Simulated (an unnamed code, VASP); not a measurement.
# SnO: VASP beside the unnamed code

The input INCAR:

```
PREC = Accurate ; ENCUT = 520
EDIFF = 1E-7 ; ISMEAR = 0
SIGMA = 0.15 ; LREAL = F
LASPH = T ; NELM = 100
ALGO = Normal ; ISIF = 2
LWAVE = F ; LCHARG = T
GGA = CA ; LELF = T
LVHAR = T ; NBANDS = 28
```

KPOINTS

```
regular mesh
0
Gamma
  10 10 8
```

POSCAR

```
SnO
1.0
    3.5911000000      0.0000000000      0.0000000000
    0.0000000000      3.5911000000      0.0000000000
    0.0000000000      0.0000000000      5.0277000000
Sn O
2 2
Direct
    0.0000000000      0.5000000000      0.2457459271
    0.5000000000      0.0000000000      0.7542540729
    0.0000000000      0.0000000000      0.0000000000
    0.5000000000      0.5000000000      0.0000000000
```

Input for the unnamed code:

```yaml
crystal:
  lattice:
    - [3.5911, 0.0, 0.0]
    - [0.0, 3.5911, 0.0]
    - [0.0, 0.0, 5.0277]
  atoms:
    - { symbol: Sn, position: [0.0, 0.5, 0.2457459271] }
    - { symbol: Sn, position: [0.5, 0.0, 0.7542540729] }
    - { symbol: O, position: [0.0, 0.0, 0.0] }
    - { symbol: O, position: [0.5, 0.5, 0.0] }
basis:
  ecutwfc: 520.0
kpoints:
  mp_grid: { grid: [10, 10, 8] }
hamiltonian:
  xc: lda
scf:
  occupations: { method: gaussian, width: 0.15 }
output:
  forces: true
  stress: true
  eigenvalues: true
```

Alike in both runs: task single point; functional LDA; k mesh 10 × 10 × 8; occupations gaussian, width 0.15 eV; no spin polarisation.

```csv
,VASP,unnamed code
version,VASP 6.6.1,unnamed code
potentials or method,"VASP PAW LDA potentials, release 64 (Sn_d, O)","scalar-relativistic, plane waves, PAW"
plane-wave cutoff (eV),520,520
valence electrons in the cell,40,40
```

```tsv
	VASP	unnamed code	unnamed code less VASP
gap on the k mesh at the Fermi level (eV)	none	none	-
pressure (GPa)	4.3	3.9	-0.46
traceless stress, the component that is largest in VASP (GPa)	-8.56	-8.61	-0.055
rms of the force components (eV/Å)	0.164	0.218	+0.0549
```

LDA's correlation is that of Perdew and Zunger in VASP and of Perdew and Wang (1992) in the unnamed code. Atom by atom the forces differ by 0.055 eV/Å (rms over components). A gap of «none» marks a metal or a gap that the smearing closes.

Time and hardware:

|  | VASP | unnamed code |
| --- | --- | --- |
| wall time | not given | 5.5 s |
| run on | 1 core | 1 thread |
| processor | Intel Xeon 6975P-C (Granite Rapids) | Intel Xeon 6975P-C (Granite Rapids) |
| launch command | `mpirun -np 1 vasp_std > vasp.out` | `dft run input.yaml --threads 1 --pin off --max-ram 2048MiB --backend cpu --events-out ev --progress --plain --runs-dir out` |

Each time is that of a single run on a host shared with other jobs, which can slow it. A time includes anything else that the run computed. The unnamed code was a development build. These times show the scale of the cost.
